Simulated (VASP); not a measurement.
A run of VASP 6.6.1 is set up as follows.

The input INCAR:

```
  ALGO = Normal
  EDIFF = 1E-6
  ENCUT = 520
  GGA = PE
  ISIF = 2
  ISMEAR = -1
  ISPIN = 2
  LASPH = T
  LCHARG = F
  LORBIT = 11
  LREAL = Auto
  LWAVE = F
  MAGMOM = 0 0 0 0 0 0 0 0 0 0 0 0 0 0 0 0 0.06
  NBANDS = 52
  NELM = 150
  PREC = Accurate
  SIGMA = 0.02
```

The input KPOINTS:

```
k-points
0
Gamma
  2 2 2
```

POSCAR

```
Si16C
1.0
    0.0000000000      5.4300000000      5.4300000000
    5.4300000000      0.0000000000      5.4300000000
    5.4300000000      5.4300000000      0.0000000000
Si C
16 1
Direct
    0.0267863720     -0.0292357274     -0.0067311234
    0.1402025783      0.1102762431      0.1050460405
    0.0404880295     -0.0174493554      0.4824033149
    0.1397513812      0.1179834254      0.6279650092
    0.0298710866      0.4683241252     -0.0463904236
    0.0968876611      0.6060405157      0.1220073665
   -0.0209852670      0.4687384899      0.4915377532
    0.1532780847      0.5896500921      0.5745672192
    0.5360128913     -0.0119613260     -0.0255524862
    0.6174677716      0.1322191529      0.1101012891
    0.5082780847      0.0368232044      0.4574125230
    0.6640607735      0.0904327808      0.5990515654
    0.4648434622      0.4968139963      0.0742725599
    0.6753222836      0.6032044199      0.1015837937
    0.5272191529      0.4860957643      0.4709944751
    0.5388674033      0.7051289134      0.7113167587
    0.6704235727      0.5218416206      0.5698895028
```

Potentials or basis: VASP PAW PBE potentials, release 64 (Si, C).

The run is started by

```console
$ cat potpaw_PBE.64/Si/POTCAR potpaw_PBE.64/C/POTCAR > POTCAR
$ mpirun -np 1 vasp_std > vasp.out
```

**Question.** Predict the net moment.

**Answer.** 0.00 μB per cell.

**Question.** Predict the band gap on the k mesh.

**Answer.** Zero (filled and empty bands overlap).

Stress tensor (GPa, compression positive):
```
 5.02  2.24  0.84
 2.24  3.56 -1.97
 0.84 -1.97  2.95
```

Caveat: the k points lie up to 0.50 Å⁻¹ apart, too coarse for converged energies and pressures of a metal.

Time and hardware: the PBE single point behind this (17 atoms in its input) needed 7.2 min of wall time on one MPI rank of Intel Xeon 8481C. The host was shared with other jobs, which can slow a run.
